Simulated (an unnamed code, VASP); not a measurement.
# Zr3SiO8 in VASP and in the unnamed code

```
Zr Si O
1.0
     6.11218    0.00000    0.00000
     0.00000    6.11218    0.00000
     0.00000    0.00000    8.72188
Zr Si O
3 1 8
Cartesian
  3.0561 0.0000 2.4239
  0.0000 3.0561 6.2980
  3.0561 3.0561 0.0000
  0.0000 0.0000 4.3609
  0.0000 4.7466 5.2742
  3.0561 1.5155 1.2054
  0.0000 1.3655 5.2742
  3.0561 4.5967 1.2054
  1.3655 0.0000 3.4477
  4.5967 3.0561 7.5165
  4.7466 0.0000 3.4477
  1.5155 3.0561 7.5165
```

Alike in both runs: functional PBE; k mesh 4 × 4 × 4; occupations gaussian, width 0.1 eV; no spin polarisation.

The unnamed code relaxed the structure, and its values are those at the end. VASP's run is a single point on that final structure, the one shown.

|  | VASP | unnamed code |
| --- | --- | --- |
| version | VASP 6.6.1 | unnamed code |
| potentials or method | VASP PAW PBE potentials, release 64 (Zr_sv, Si, O) | scalar-relativistic, plane waves, PAW |
| plane-wave cutoff (eV) | 520 | 420 |
| valence electrons in the cell | 88 | 88 |

```csv
,VASP,unnamed code,unnamed code less VASP
gap on the k mesh at the Fermi level (eV),4.54,4.54,+0.003
least direct gap on the mesh (eV),4.54,4.54,+0.003
pressure (GPa),0.3,0.1,-0.16
rms of the force components (eV/Å),0.010,0.007,-0.0033
```

Time and hardware:

- unnamed code: 154 s of wall time on 1 thread of an AMD EPYC 9R45 (Zen 5), started by `dft run input.yaml --threads 1 --pin off --max-ram 2560MiB --backend cpu --events-out ev --progress --plain --runs-dir out`.

Each run was timed once on a host shared with other jobs, which can slow it. The unnamed code's time covers its whole relaxation, of 20 steps. The unnamed code was a development build. These times show the scale of the cost.
